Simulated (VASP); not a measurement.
# NdZrS2 (R-3m) in VASP: notebook

The runs below take NdZrS2 through relaxation of cell and atoms, single point, with PBE.

Everything below comes from runs of VASP 6.6.1. Logs are shortened: lines on timing, memory, paths and dates and some standing lists are left out, and cuts for length are marked.

## (1) The cell of the first run

The structure is trigonal, space group R-3m (No. 166). The conventional cell has a = 3.838 Å, b = 3.838 Å, c = 19.304 Å, α = 90.00°, β = 90.00°, γ = 120.00°. Within 4.0 Å of Nd (site symmetry -3m) lie 6 S at 2.85 Å and 6 Nd at 3.84 Å and 6 Zr at 3.91 Å. Within 3.5 Å of Zr (site symmetry -3m) lie 6 S at 2.64 Å. Within 3.9 Å of S (site symmetry 3m) lie 3 Zr at 2.64 Å and 3 Nd at 2.85 Å and 9 S at 3.62 to 3.84 Å.

The cell was generated, and may not be a known phase.

## (2) Relaxation of cell and atoms, PBE

The input, INCAR:

```
SYSTEM = NdZrS2
PREC = Accurate ; ENCUT = 500
EDIFF = 1E-7 ; ISMEAR = 0
SIGMA = 0.1 ; LREAL = .False.
LASPH = .True. ; NELM = 200
ALGO = Normal ; ISIF = 3
LWAVE = .False. ; LCHARG = .False.
GGA = PE ; IBRION = 2
NSW = 100 ; EDIFFG = -0.01
GGA_COMPAT = .False. ; NELMIN = 4
LMAXMIX = 6
```

The input, KPOINTS:

```
Automatic mesh
0
Gamma
  12 12 12
  0 0 0
```

The input, POSCAR:

```
NdZrS2
1.0
    1.9187710857      1.1078030028      6.4346531498
   -1.9187710857      1.1078030028      6.4346531498
    0.0000000000     -2.2156060057      6.4346531498
Nd Zr S
1 1 2
Direct
    0.5000000000      0.5000000000      0.5000000000
    0.0000000000      0.0000000000      0.0000000000
    0.7407697611      0.7407697611      0.7407697611
    0.2592302389      0.2592302389      0.2592302389
```

Potentials or basis: VASP PAW PBE potentials, release 64 (Nd_3, Zr_sv, S), 4f in core.

Run with:

```bash
$ cat potpaw_PBE.64/Nd_3/POTCAR potpaw_PBE.64/Zr_sv/POTCAR potpaw_PBE.64/S/POTCAR > POTCAR
$ mpirun -np 1 vasp_std > vasp.out
```

OUTCAR:

```text
SYSTEM = NdZrS2
   PREC = Accurate
   ENCUT = 500
   EDIFF = 1E-7
   ISMEAR = 0
   LREAL = .False.
   LASPH = .True.
   NELM = 200
   ISIF = 3
   GGA = PE
   IBRION = 2
   NSW = 100
   EDIFFG = -0.01
   NELMIN = 4

 ion  position               nearest neighbor table
   1  0.500  0.500  0.500-   4 2.85   4 2.85   3 2.85   3 2.85   4 2.85   3 2.85
   2  0.000  0.000  0.000-   3 2.64   4 2.64   3 2.64   3 2.64   4 2.64   4 2.64
   3  0.741  0.741  0.741-   2 2.64   2 2.64   2 2.64   1 2.85   1 2.85   1 2.85
   4  0.259  0.259  0.259-   2 2.64   2 2.64   2 2.64   1 2.85   1 2.85   1 2.85

  LATTYP: Found a trigonal (rhomboedric) cell.
 ALAT       =     6.8054148390
 COS(alpha) =     0.8410109849

  Lattice vectors:

 A1 = (   1.9187710857,   1.1078030028,   6.4346531498)
 A2 = (  -1.9187710857,   1.1078030028,   6.4346531498)
 A3 = (   0.0000000000,  -2.2156060057,   6.4346531498)

Analysis of symmetry for initial positions (statically):
=====================================================================
 Subroutine PRICEL returns:
 Original cell was already a primitive cell.

 Routine SETGRP: Setting up the symmetry group for a
 trigonal (rhombohedral) supercell.

 Subroutine GETGRP returns: Found 12 space group operations
 (whereof 12 operations were pure point group operations)
 out of a pool of 12 trial point group operations.

The static configuration has the point symmetry D_3d.

Analysis of symmetry for dynamics (positions and initial velocities):
=====================================================================
 Subroutine PRICEL returns:
 Original cell was already a primitive cell.

 Routine SETGRP: Setting up the symmetry group for a
 trigonal (rhombohedral) supercell.

 Subroutine GETGRP returns: Found 12 space group operations
 (whereof 12 operations were pure point group operations)
 out of a pool of 12 trial point group operations.

The dynamic configuration has the point symmetry D_3d.

 Subroutine INISYM returns: Found 12 space group operations
 (whereof 12 operations are pure point group operations),
 and found     1 'primitive' translations

----------------------------------------------------------------------------------------

                                     Primitive cell

  volume of cell :      82.0658

  direct lattice vectors                    reciprocal lattice vectors
     1.918771086  1.107803003  6.434653150     0.260583456  0.150447928  0.051802844
    -1.918771086  1.107803003  6.434653150    -0.260583456  0.150447928  0.051802844
[... 99 lines left out ...]
   PSTRESS=    0.0 pullay stress
   NELECT =      35.0000    total number of electrons
   NUPDOWN=      -1.0000    fix difference up-down
   EMIN   =  10.00;   EMAX   =-10.00  energy-range for DOS
   EFERMI =   0.00;   METHOD = LEGACY
   ISMEAR =     0;   SIGMA  =   0.10  broadening in eV -4-tet -1-fermi 0-gaus
   EFERMI_NEDOS =   21; number of points for ismear=-14 and -15
   IALGO  =     38    algorithm
   IMIX   =      4    mixing-type and parameters
     AMIX     =   0.40;   BMIX     =  1.00
     AMIX_MAG =   1.60;   BMIX_MAG =  1.00
  volume/ion in A,a.u.               =      20.52       138.45
  Fermi-wavevector in a.u.,A,eV,Ry     =   1.232282  2.328676 20.660708  1.518519
  Thomas-Fermi vector in A             =   2.367058
   LORBIT       =      0    0 simple, 1 ext, 2 COOP (PROOUT), +10 PAW based schemes
   GGA     = PE    functional components
   LHFCALC =     F    Hartree Fock is set to
   AEXX    =    0.0000 exact exchange contribution
   IVDW    =     0    specifies the selected vdW correction
   LEPSILON=     F    determine dielectric tensor
   LRPA    =     F    only Hartree local field effects (RPA)
 conjugate gradient relaxation of ions
 non-spin polarized calculation
 Gauss-broadening in eV      SIGMA  =   0.10
  energy-cutoff  :      500.00
  volume of cell :       82.07
 maximum number of plane-waves:      2101
 NGX is ok and might be reduce to    50
   NGX = 25   NGY = 25   NGZ = 25

--------------------------------------- Ionic step        1  -------------------------------------------

 number of electron      35.0000000 magnetization

 Free energy of the ion-electron system (eV)
  ---------------------------------------------------
  ext. energy  EPLUGINS =         0.00000000
  ---------------------------------------------------
  free energy    TOTEN  =       -28.24067776 eV

  energy without entropy =      -28.23216491  energy(sigma->0) =      -28.23642133

------------------------ aborting loop because EDIFF is reached ----------------------------------------

  FORCE on cell =-STRESS in cart. coord.  units (eV):
  Direction    XX          YY          ZZ          XY          YZ          ZX
  --------------------------------------------------------------------------------------
  -------------------------------------------------------------------------------------
  Total        0.2994250      0.2994250     -0.1575268      0.0000000      0.0000000      0.0000000
  in kB        5.8456995      5.8456995     -3.0754103      0.0000000      0.0000000      0.0000000
  external PRESSURE =       2.8719962 kB  Pullay stress =       0.0000000 kB
[... 215 lines left out ...]
--------------------------------------- Ionic step        7  -------------------------------------------

 number of electron      35.0000000 magnetization

 Free energy of the ion-electron system (eV)
  ---------------------------------------------------
  ext. energy  EPLUGINS =         0.00000000
  ---------------------------------------------------
  free energy    TOTEN  =       -28.24399721 eV

  energy without entropy =      -28.23515655  energy(sigma->0) =      -28.23957688

 E-fermi :   8.2968     XC(G=0): -10.8270

 val. band max:        8.2842966926   @ k =  -0.1667   0.1667   0.0000
 cond. band min:       8.2971901724   @ k =   0.2500   0.2500  -0.0000
 fundamental gap:      0.0128934797
 Fermi energy:         8.2968214436

 k-point     1 :       0.0000    0.0000    0.0000
  band No.  band energies     occupation
      1     -41.7555      2.00000
      2     -30.3244      2.00000
      3     -19.8101      2.00000
      4     -19.7925      2.00000
      5     -19.7925      2.00000
      6     -11.8521      2.00000
[... 565 lines left out ...]
     20       9.4104      0.00000
     21      10.5398      0.00000

 [... further k-points ...]

------------------------ aborting loop because EDIFF is reached ----------------------------------------

  FORCE on cell =-STRESS in cart. coord.  units (eV):
  Direction    XX          YY          ZZ          XY          YZ          ZX
  --------------------------------------------------------------------------------------
  -------------------------------------------------------------------------------------
  Total        0.0212539      0.0212539      0.0088159      0.0000000     -0.0000000      0.0000000
  in kB        0.4140274      0.4140274      0.1717344      0.0000000     -0.0000000      0.0000000
  external PRESSURE =       0.3332630 kB  Pullay stress =       0.0000000 kB
[... 19 lines left out ...]
  FREE ENERGIE OF THE ION-ELECTRON SYSTEM (eV)
  ---------------------------------------------------
  free  energy   TOTEN  =       -28.2439972051 eV

  energy  without entropy=      -28.2351565516  energy(sigma->0) =      -28.23957688

 reached required accuracy - stopping structural energy minimisation
```

It took 63 min on 1 thread of Intel Xeon Platinum 8375C at 2.90GHz (Ice Lake), shared host; peak memory 0.64 GiB.

Results:

| Item | Value |
| --- | --- |
| Free energy | -28.2440 eV |
| Relaxed volume | 20.56 Å³/atom |
| Relaxed cell | a = 6.744 Å, b = 6.744 Å, c = 6.744 Å, α = 33.29°, β = 33.29°, γ = 33.29° |
| Space group after relaxing (to 0.1 Å) | R-3m (No. 166) |
| Energy gained by relaxing | 0.8 meV/atom |
| Ionic steps | 7 |
| Pressure after relaxing | 0.0 GPa |
| Band gap on the k mesh | zero (an odd number of electrons rules out a gap without spin polarisation) |

Step by step:
| step | energy change (eV) | largest force (eV/Å) | pressure (GPa) | volume (Å³) |
| --- | --- | --- | --- | --- |
| 1 | 0.0000 | 0.0684 | 0.29 | 82.07 |
| 2 | -0.0017 | 0.0302 | -0.29 | 82.50 |
| 3 | -0.0018 | 0.0198 | -0.45 | 82.63 |
| 4 | -0.0029 | 0.0001 | -0.23 | 82.45 |
| 5 | -0.0033 | 0.0199 | -0.02 | 82.28 |
| 6 | -0.0033 | 0.0118 | 0.01 | 82.27 |
| 7 | -0.0033 | 0.0012 | 0.03 | 82.25 |

Final structure:
```
Nd Zr S
1.0
     1.93150    1.11515    6.36416
    -1.93150    1.11515    6.36416
     0.00000   -2.23030    6.36416
Nd Zr S
1 1 2
Cartesian
  0.0000 0.0000 9.5462
  0.0000 0.0000 0.0000
  0.0000 0.0000 14.1504
  0.0000 0.0000 4.9421
```

Levels at points of the mesh, in eV from the Fermi level:
```tsv
k point	band 15	band 16	band 17	band 18	band 19	band 20
(0.00, 0.00, 0.00)	-3.41	-3.36	-0.85	-0.85	-0.83	0.09
(0.50, 0.00, 0.00)	-4.90	-4.86	-1.01	-0.79	1.40	1.42
(0.50, 0.50, 0.00)	-4.14	-4.00	-2.81	0.98	1.36	1.75
(0.50, 0.50, 0.50)	-4.37	-4.37	-0.25	-0.25	-0.17	-0.08
```

Caveat: the highest band is partly filled, so the run has too few bands; spin-orbit coupling is left out, which moves the levels of the heavy elements; the 4f electrons are frozen in the core, so they carry no moment and show no levels; the run has no spin polarisation.

## (3) Single point, PBE, collinear spin

The input, INCAR:

```
SYSTEM = NdZrS2
PREC = Accurate ; ENCUT = 500
EDIFF = 1E-6 ; ISMEAR = 0
SIGMA = 0.1 ; LREAL = .False.
LASPH = .True. ; NELM = 200
ALGO = Normal ; ISIF = 2
LWAVE = .False. ; LCHARG = .False.
ISPIN = 2 ; MAGMOM = 0 1 0 0
LORBIT = 11 ; LMAXMIX = 6
GGA = PE ; NBANDS = 30
GGA_COMPAT = .False.
```

The input, KPOINTS:

```
Automatic mesh
0
Gamma
  6 6 6
  0 0 0
```

POSCAR is that of step 2.

Potentials or basis: VASP PAW PBE potentials, release 64 (Nd_3, Zr_sv, S), 4f in core.

Run with:

```bash
$ cat potpaw_PBE.64/Nd_3/POTCAR potpaw_PBE.64/Zr_sv/POTCAR potpaw_PBE.64/S/POTCAR > POTCAR
$ mpirun -np 1 vasp_std > vasp.out
```

Run time: 5.5 min. Hardware: 1 thread of AMD EPYC 7R13 (Zen 3), shared host; peak memory 0.47 GiB.

The run converged. Its results:

* Free energy: -28.2251 eV
* Pressure: 0.3 GPa
* Largest force: 0.047 eV/Å
* Net moment: 0.00 μB per cell
* Valence electrons inside the program's atomic spheres: Nd 8.90; Zr 9.76; S 3.77

Forces in eV/Å, atoms in the order of the input:
```
Nd   0.000  0.000  0.000
Zr   0.000  0.000  0.000
S    0.000  0.000  0.047
S    0.000  0.000 -0.047
```

Levels at points of the mesh, in eV from the Fermi level:
Spin up:
| k point | band 15 | band 16 | band 17 | band 18 | band 19 | band 20 |
| --- | --- | --- | --- | --- | --- | --- |
| (0.00, 0.00, 0.00) | -3.38 | -3.38 | -0.95 | -0.80 | -0.80 | 0.10 |
| (0.50, 0.00, 0.00) | -4.89 | -4.86 | -1.05 | -0.86 | 1.46 | 1.51 |
| (0.50, 0.50, 0.00) | -4.11 | -4.04 | -2.81 | 1.02 | 1.45 | 1.77 |
| (0.50, 0.50, 0.50) | -4.30 | -4.30 | -0.23 | -0.23 | -0.21 | -0.05 |
Spin down:
| k point | band 13 | band 14 | band 15 | band 16 | band 17 | band 18 | band 19 | band 20 | band 21 | band 22 |
| --- | --- | --- | --- | --- | --- | --- | --- | --- | --- | --- |
| (0.00, 0.00, 0.00) | -5.56 | -3.40 | -3.38 | -3.38 | -0.95 | -0.80 | -0.80 | 0.10 | 0.10 | 1.13 |
| (0.50, 0.00, 0.00) | -5.38 | -4.95 | -4.89 | -4.86 | -1.05 | -0.86 | 1.46 | 1.51 | 2.94 | 3.16 |
| (0.50, 0.50, 0.00) | -5.51 | -5.40 | -4.11 | -4.04 | -2.81 | 1.02 | 1.45 | 1.77 | 1.79 | 2.38 |
| (0.50, 0.50, 0.50) | -5.15 | -5.15 | -4.30 | -4.30 | -0.23 | -0.23 | -0.21 | -0.05 | 0.99 | 0.99 |

Caveat: the magnetic or orbital state may not be the lowest; the moments typed at the start vanished in this run; spin-orbit coupling is left out, which moves the levels of the heavy elements; the 4f electrons are frozen in the core, so they carry no moment and show no levels. With open d or f shells a metallic result of PBE can be an artefact of self-interaction; +U or a hybrid may open a gap.

## (4) Single point, PBE

This run uses another cell than the first one, of 20.56 Å³/atom.

The input, INCAR:

```
SYSTEM = NdZrS2
ALGO = Normal
EDIFF = 1E-6
ENCUT = 500
GGA = PE
GGA_COMPAT = .FALSE.
ISIF = 2
ISMEAR = 0
LASPH = .TRUE.
LCHARG = .FALSE.
LMAXMIX = 6
LREAL = .FALSE.
LWAVE = .FALSE.
NBANDS = 26
NELM = 200
PREC = Accurate
SIGMA = 0.1
```

The input, KPOINTS:

```
k-points
0
G
  12 12 12
  0 0 0
```

The input, POSCAR:

```
NdZrS2
1.0
    1.9313943051      1.1150910220      6.3654926398
   -1.9313943051      1.1150910220      6.3654926398
    0.0000000000     -2.2301820440      6.3654926398
Nd Zr S
1 1 2
Direct
    0.5000000000      0.5000000000      0.5000000000
    0.0000000000      0.0000000000      0.0000000000
    0.7410986583      0.7410986583      0.7410986583
    0.2589013417      0.2589013417      0.2589013417
```

Run with:

```bash
$ cat potpaw_PBE.64/Nd_3/POTCAR potpaw_PBE.64/Zr_sv/POTCAR potpaw_PBE.64/S/POTCAR > POTCAR
$ mpirun -np 1 vasp_std > vasp.out
```

It took 12 min on 1 thread of AMD EPYC 7R13 (Zen 3), shared host; peak memory 0.59 GiB.

The run converged. Its results:

```
Free energy            : -28.2441 eV
Pressure               : 0.0 GPa
Largest force          : 0.009 eV/Å
Band gap on the k mesh : zero (an odd number of electrons rules out a gap without spin polarisation)
```

Forces on the atoms (eV/Å):
```
Nd   0.000  0.000  0.000
Zr   0.000  0.000  0.000
S    0.000  0.000  0.009
S    0.000  0.000 -0.009
```

Levels at points of the mesh, in eV from the Fermi level:
| k point | band 14 | band 15 | band 16 | band 17 | band 18 | band 19 | band 20 | band 21 |
| --- | --- | --- | --- | --- | --- | --- | --- | --- |
| (0.00, 0.00, 0.00) | -3.41 | -3.41 | -3.36 | -0.85 | -0.85 | -0.83 | 0.09 | 0.09 |
| (0.50, 0.00, 0.00) | -4.94 | -4.90 | -4.86 | -1.01 | -0.79 | 1.40 | 1.42 | 2.91 |
| (0.50, 0.50, 0.00) | -5.39 | -4.14 | -4.00 | -2.80 | 0.98 | 1.36 | 1.75 | 1.91 |
| (0.50, 0.50, 0.50) | -5.17 | -4.36 | -4.36 | -0.25 | -0.25 | -0.18 | -0.07 | 0.96 |

Caveat: spin-orbit coupling is left out, which moves the levels of the heavy elements; the 4f electrons are frozen in the core, so they carry no moment and show no levels; the run has no spin polarisation.

## (5) Summary

```csv
task,spin,cell,k mesh,gap on the mesh (eV),pressure (GPa),largest force (eV/Å)
relaxation of cell and atoms,off,"relaxed from a = 6.805 Å, angles 32.8°, 4 atoms, atomic positions A",12 × 12 × 12,none,0.0,-
single point,collinear,"a = 6.805 Å, angles 32.8°, 4 atoms, atomic positions A",6 × 6 × 6,none,0.3,0.05
single point,off,"a = 6.745 Å, angles 33.3°, 4 atoms, atomic positions B",12 × 12 × 12,none,0.0,0.01
```

Alike in all rows: level PBE; potentials or basis VASP PAW PBE potentials, release 64 (Nd_3, Zr_sv, S), 4f in core; cutoff (eV) 500; smearing gaussian 0.1 eV.

Caveats: spin-orbit coupling is left out, which moves the levels of the heavy elements; the 4f electrons are frozen in the core, so they carry no moment and show no levels; the highest band is partly filled, so the run has too few bands (at least some runs); the magnetic or orbital state may not be the lowest (at least some runs); the moments typed at the start vanished in this run (at least some runs).

Total energies depend on the potentials used, so only differences within one code and one set of settings carry meaning.

The gap in the log of VASP goes by the Fermi energy; the results here count the filled bands.